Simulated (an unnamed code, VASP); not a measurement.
## Two plane-wave programs on Zn2Ga2O3

INCAR

```
SYSTEM = Zn2Ga2O3
ALGO = Normal
EDIFF = 1E-6
ENCUT = 520
GGA = PE
ISIF = 2
ISMEAR = 0
LASPH = .TRUE.
LCHARG = .FALSE.
LREAL = .FALSE.
LWAVE = .FALSE.
NBANDS = 43
NELM = 80
PREC = Accurate
SIGMA = 0.2
```

The input KPOINTS:

```
k-points
0
G
  12 12 2
  0 0 0
```

POSCAR

```
Zn2Ga2O3
1.0
    3.0310482523      0.0000000000      0.0000000000
   -1.5155241262      2.6249647866      0.0000000000
    0.0000000000      0.0000000000     13.4177808226
Zn Ga O
2 2 3
Direct
    1.0000000000      1.0000000000      0.6445035525
    0.6666666667      0.3333333333      0.8121577376
    0.0000000000      1.0000000000      0.3168397560
    0.6666666667      0.3333333333      0.0871172406
    1.0000000000      0.0000000000      0.1798777899
    0.6666666667      0.3333333333      0.3687766901
    0.3333333333      0.6666666667      0.0257272333
```

Input for the unnamed code:

```yaml
crystal:
  lattice:
    - [3.0310482523, 0.0, 0.0]
    - [-1.5155241262, 2.6249647866, 0.0]
    - [0.0, 0.0, 13.4177808226]
  atoms:
    - { symbol: Zn, position: [1.0, 1.0, 0.6445035525] }
    - { symbol: Zn, position: [0.6666666667, 0.3333333333, 0.8121577376] }
    - { symbol: Ga, position: [0.0, 1.0, 0.316839756] }
    - { symbol: Ga, position: [0.6666666667, 0.3333333333, 0.0871172406] }
    - { symbol: O, position: [1.0, 0.0, 0.1798777899] }
    - { symbol: O, position: [0.6666666667, 0.3333333333, 0.3687766901] }
    - { symbol: O, position: [0.3333333333, 0.6666666667, 0.0257272333] }
basis:
  ecutwfc: 420
kpoints:
  mp_grid: { grid: [12, 12, 2] }
hamiltonian:
  xc: pbe
scf:
  occupations: { method: gaussian, width: 0.2 }
  lower_state_search: "off"
output:
  forces: true
  stress: true
  eigenvalues: true
```

Alike in both runs: task single point; functional PBE; k mesh 12 × 12 × 2; occupations gaussian, width 0.2 eV; no spin polarisation.

|  | VASP | unnamed code |
| --- | --- | --- |
| version | VASP 6.6.1 | unnamed code |
| potentials or method | VASP PAW PBE potentials, release 64 (Zn, Ga_d, O) | scalar-relativistic, plane waves, PAW |
| plane-wave cutoff (eV) | 520 | 420 |
| valence electrons in the cell | 68 | 68 |

The unnamed code gave:

| Quantity | Value |
| --- | --- |
| gap on the k mesh at the Fermi level (eV) | none |
| pressure (GPa) | 0.0 |
| traceless stress, the component that is largest in VASP (GPa) | -0.21 |
| rms of the force components (eV/Å) | 0.021 |

Task: Which values does VASP return?

Result: gap on the k mesh at the Fermi level (eV): none; pressure (GPa): 0.4; traceless stress, the component that is largest in VASP (GPa): -0.34; rms of the force components (eV/Å): 0.025.

Atom by atom the forces differ by 0.016 eV/Å (rms over components). A gap of «none» marks a metal or a gap that the smearing closes.

Run times:

- unnamed code: 15 s of wall time on 1 thread of an Intel Xeon at 2.7 GHz, started by `dft run input.yaml --threads 1 --pin off --max-ram 2560MiB --backend cpu --events-out ev --progress --plain --runs-dir out`.

Each time is that of a single run on a shared host, so it is rough. A time includes anything else that the run computed. The unnamed code was a development build.
